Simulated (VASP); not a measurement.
# Ga8Sb5As3: single point with PBEsol

Crystal: Ga8Sb5As3.

```xyz
16
Lattice="-5.9439 5.9439 0.0000 -5.9439 0.0000 5.9439 0.0000 5.9439 5.9439" Properties=species:S:1:pos:R:3 pbc="T T T"
Ga    0.0000    0.0000    0.0000
Ga   -2.9719    2.9719    0.0000
Ga   -2.9719    0.0000    2.9719
Ga    0.0000    2.9719    2.9719
Ga   -5.9439    2.9719    2.9719
Ga   -2.9719    5.9439    2.9719
Ga   -2.9719    2.9719    5.9439
Ga   -5.9439    5.9439    5.9439
As  -10.4018    7.4299    7.4299
As   -7.4299    4.4579    7.4299
As   -7.4299    7.4299    4.4579
Sb  -10.4018   10.4018   10.4018
Sb   -4.4579    4.4579    4.4579
Sb   -7.4299    7.4299   10.4018
Sb   -7.4299   10.4018    7.4299
Sb   -4.4579    7.4299    7.4299
```

```
Program             : VASP 6.6.1
Task                : single point
Functional          : PBEsol
Potentials or basis : VASP PAW PBE potentials, release 64 (Ga_d, As, Sb)
Cutoff              : 500 eV
k mesh              : 4 × 4 × 4
Occupations         : gaussian, width 0.1 eV
Spin                : no spin polarisation
```

- Pressure: 0.7 GPa
- Largest force: 1.157 eV/Å
- Band gap on the k mesh: zero (filled and empty bands touch)

Forces in eV/Å, atoms in the order of the input:
```
Ga   0.568  0.567  0.567
Ga   0.567  0.568  0.567
Ga   0.567  0.567  0.568
Ga  -0.590 -0.590 -0.590
Ga   0.002  0.002  0.002
Ga  -0.001 -0.001 -1.157
Ga  -0.001 -1.157 -0.001
Ga  -1.157 -0.001 -0.001
As  -0.001 -0.058 -0.058
As  -0.058 -0.001 -0.058
As  -0.058 -0.058 -0.001
Sb   0.086  0.086  0.086
Sb  -0.087 -0.087 -0.087
Sb   0.082  0.082  0.000
Sb   0.082  0.000  0.082
Sb   0.000  0.082  0.082
```

Levels at points of the mesh, in eV from the Fermi level:
```csv
k point,band 69,band 70,band 71,band 72,band 73,band 74,band 75,band 76
"(0.00, 0.00, 0.00)",-1.15,-0.27,-0.04,-0.02,-0.02,0.30,0.30,0.76
"(0.50, 0.00, 0.00)",-0.78,-0.77,-0.70,-0.70,0.79,0.95,1.46,1.54
"(0.00, 0.00, 0.50)",-0.85,-0.85,-0.62,-0.62,0.67,1.18,1.54,1.54
"(0.50, 0.50, 0.00)",-1.31,-1.28,-1.25,-1.25,1.35,1.38,2.04,2.05
```

Wall time 15 min on 1 thread of Oxide Virtual Turin-like Processor (shared host), peak memory 0.76 GiB.

Caveat: semilocal functionals underestimate gaps, and a narrow one can read as zero; the PAW data sets were made with another functional, which shifts forces and pressure a little; spin-orbit coupling is left out, which moves the levels of the heavy elements.
